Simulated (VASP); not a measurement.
WC, 2 atoms in the cell. The structure is hexagonal, space group P-6m2 (No. 187). Conventional cell: a = 2.923 Å, b = 2.923 Å, c = 2.846 Å, α = 90.00°, β = 90.00°, γ = 120.00°. W (site symmetry -6m2) has 6 C at 2.21 Å and 8 W at 2.85 to 2.92 Å within 3.0 Å. C (site symmetry -6m2) has 6 W at 2.21 Å and 8 C at 2.85 to 2.92 Å within 3.0 Å. 

- Program: VASP 6.6.1
- Task: relaxation of cell and atoms
- Functional: PBE
- Potentials or basis: VASP PAW PBE potentials, release 64 (W_sv, C)
- Cutoff: 600 eV
- k mesh: 18 × 18 × 14
- Occupations: gaussian, width 0.1 eV
- Spin: no spin polarisation
- Dipole correction: no
- Further INCAR settings: ALGO = Normal; EDIFF = 1e-07; IBRION = 2; EDIFFG = -0.005; NSW = 100; ISIF = 3

Potentials or basis: VASP PAW PBE potentials, release 64 (W_sv, C).

Command:

```console
$ cat potpaw_PBE.64/W_sv/POTCAR potpaw_PBE.64/C/POTCAR > POTCAR
$ mpirun -np 1 vasp_std > vasp.out
```

Hardware: 1 thread of Intel(R) Xeon(R) Platinum 8259CL CPU @ 2.50GHz (Skylake/Cascade Lake), on a shared host.

**Question.** Estimate the wall time of this run.

**Answer.** Wall time 3.5 min on 1 thread of Intel(R) Xeon(R) Platinum 8259CL CPU @ 2.50GHz (Skylake/Cascade Lake) (shared host), peak memory 0.24 GiB. Counts: scf iterations 48, k points 296, ion steps 7.
